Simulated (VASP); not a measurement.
Input of a VASP 6.6.1 run:

Contents of INCAR:

```
PREC = Accurate ; ENCUT = 600
EDIFF = 1E-7 ; ISMEAR = 0
SIGMA = 0.01 ; LREAL = False
LASPH = True ; NELM = 100
ALGO = Normal ; ISIF = 3
LWAVE = False ; LCHARG = False
GGA = PS ; IBRION = 2
NSW = 70 ; EDIFFG = -0.005
```

File KPOINTS:

```
regular mesh
0
Gamma
  8 8 8
```

Contents of POSCAR:

```
FeSi
1.0
    4.4479696592      0.0000000000      0.0000000000
    0.0000000000      4.4479696592      0.0000000000
    0.0000000000      0.0000000000      4.4479696592
Fe Si
4 4
Direct
    0.1359900669      0.1359900669      0.1359900669
    0.3640099331      0.8640099331      0.6359900669
    0.6359900669      0.3640099331      0.8640099331
    0.8640099331      0.6359900669      0.3640099331
    0.8407102842      0.8407102842      0.8407102842
    0.6592897158      0.1592897158      0.3407102842
    0.3407102842      0.6592897158      0.1592897158
    0.1592897158      0.3407102842      0.6592897158
```

Potentials or basis: VASP PAW PBE potentials, release 64 (Fe, Si).

Command:

```console
$ cat potpaw_PBE.64/Fe/POTCAR potpaw_PBE.64/Si/POTCAR > POTCAR
$ mpirun -np 1 vasp_std > vasp.out
```

Estimate the relaxed cell.

a = 4.406 Å, b = 4.406 Å, c = 4.406 Å, α = 90.00°, β = 90.00°, γ = 90.00°.

Estimate the space group after relaxing (to 0.1 Å).

P2_13 (No. 198).

Estimate the band gap on the k mesh.

0.14 eV (least direct gap 0.16 eV).

Forces on the atoms (eV/Å):
```
Fe  -0.001 -0.001 -0.001
Fe   0.001  0.001 -0.001
Fe  -0.001  0.001  0.001
Fe   0.001 -0.001  0.001
Si   0.002  0.002  0.002
Si  -0.002 -0.002  0.002
Si   0.002 -0.002 -0.002
Si  -0.002  0.002 -0.002
```

Caveat: the PAW data sets were made with another functional, which shifts forces and pressure a little. Spin polarisation is off, so any magnetic state and its effect on volume and gap are missing.

Run time: the PBEsol cell relaxation behind this (8 atoms in its input) took 7.2 min on one MPI rank of Intel Xeon Platinum 8488C (Sapphire Rapids). The host was shared with other jobs, which can slow a run.
